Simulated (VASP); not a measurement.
The system is TiH.

```
Ti H
1.0
     0.00000    2.08970    2.08970
     2.08970    0.00000    2.08970
     2.08970    2.08970    0.00000
Ti H
1 1
Direct
  0.00000 0.00000 0.00000
  0.50000 0.50000 0.50000
```

| Item | Value |
| --- | --- |
| Program | VASP 6.6.1 |
| Task | relaxation of volume and atoms at fixed shape |
| Functional | LDA |
| Potentials or basis | VASP PAW LDA potentials, release 64 (Ti_sv, H) |
| Cutoff | 500 eV |
| k mesh | 7 × 7 × 7 |
| Occupations | fermi-dirac, width 0.02 eV |
| Spin | no spin polarisation |

At the start: pressure -7.5 GPa; volume 9.13 Å³/atom.

How do energy, volume and symmetry change on relaxing?

Over 3 steps the energy falls by 12.2 meV/atom and the volume is 8.62 Å³/atom (-5.5 %); space group Fm-3m (No. 225, to 0.1 Å) before and after.

The path:
| step | energy change (eV) | largest force (eV/Å) | pressure (GPa) | volume (Å³) |
| --- | --- | --- | --- | --- |
| 1 | 0.0000 | 0.0000 | -7.48 | 18.25 |
| 2 | -0.0241 | 0.0000 | 0.88 | 17.15 |
| 3 | -0.0244 | 0.0000 | 0.00 | 17.25 |

Final structure:
```
Ti H
1.0
     0.00000    2.05073    2.05073
     2.05073    0.00000    2.05073
     2.05073    2.05073    0.00000
Ti H
1 1
Direct
  0.00000 0.00000 0.00000
  0.50000 0.50000 0.50000
```

Caveat: the k points lie up to 0.38 Å⁻¹ apart in the final cell, too coarse for converged energies and pressures of a metal; an odd number of electrons without spin polarisation forces a metal; a magnetic or distorted state may lie lower.

The LDA cell relaxation behind this (2 atoms in its input) took 11 s on one MPI rank of Intel Xeon 8481C. Launch command: `mpirun -np 1 vasp_std > vasp.out`. The host was shared with other jobs, which can slow a run.
